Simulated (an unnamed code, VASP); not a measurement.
One calculation of Ge2F3, two programs

```
CELL_PARAMETERS angstrom
2.69208 -4.10282 0.00000
2.69208 4.10282 0.00000
0.00000 0.00000 3.49431
ATOMIC_POSITIONS crystal
Ge 0.00000 0.50000 0.00000
Ge 0.50000 0.00000 0.00000
F 0.65447 0.34553 0.50000
F 0.34553 0.65447 0.50000
F 0.00000 0.00000 0.50000
```

Alike in both runs: functional PBE; k mesh 8 × 8 × 12; occupations gaussian, width 0.1 eV; no spin polarisation.

The unnamed code relaxed the structure, and its values are those at the end. VASP's run is a single point on that final structure, the one shown.

|  | VASP | unnamed code |
| --- | --- | --- |
| version | VASP 6.6.1 | unnamed code |
| potentials or method | VASP PAW PBE potentials, release 64 (Ge_d, F) | scalar-relativistic, plane waves, PAW |
| plane-wave cutoff (eV) | 520 | 420 |
| valence electrons in the cell | 49 | 49 |

The unnamed code gave:

| Property | Result |
| --- | --- |
| gap on the k mesh at the Fermi level (eV) | none |
| pressure (GPa) | 0.0 |

Task: Which values does VASP return?

Result: gap on the k mesh at the Fermi level (eV): none; pressure (GPa): -0.1.

A gap of «none» marks a metal or a gap that the smearing closes. The functional is the same, so the differences come from potentials, cutoffs and numerics.

Cost of the runs:

|  | unnamed code | VASP |
| --- | --- | --- |
| wall time | 130 s | not given |
| run on | 1 thread | 1 core |
| processor | Arm Neoverse V1 | virtual AMD Turin |
| launch command | `dft run input.yaml --threads 1 --pin off --max-ram 2560MiB --backend cpu --events-out ev --progress --plain --runs-dir out` | `mpirun -np 1 vasp_std > vasp.out` |

Each time is that of a single run on a shared host, so it is rough. The unnamed code's time covers its whole relaxation, of 7 steps. The unnamed code was a development build.
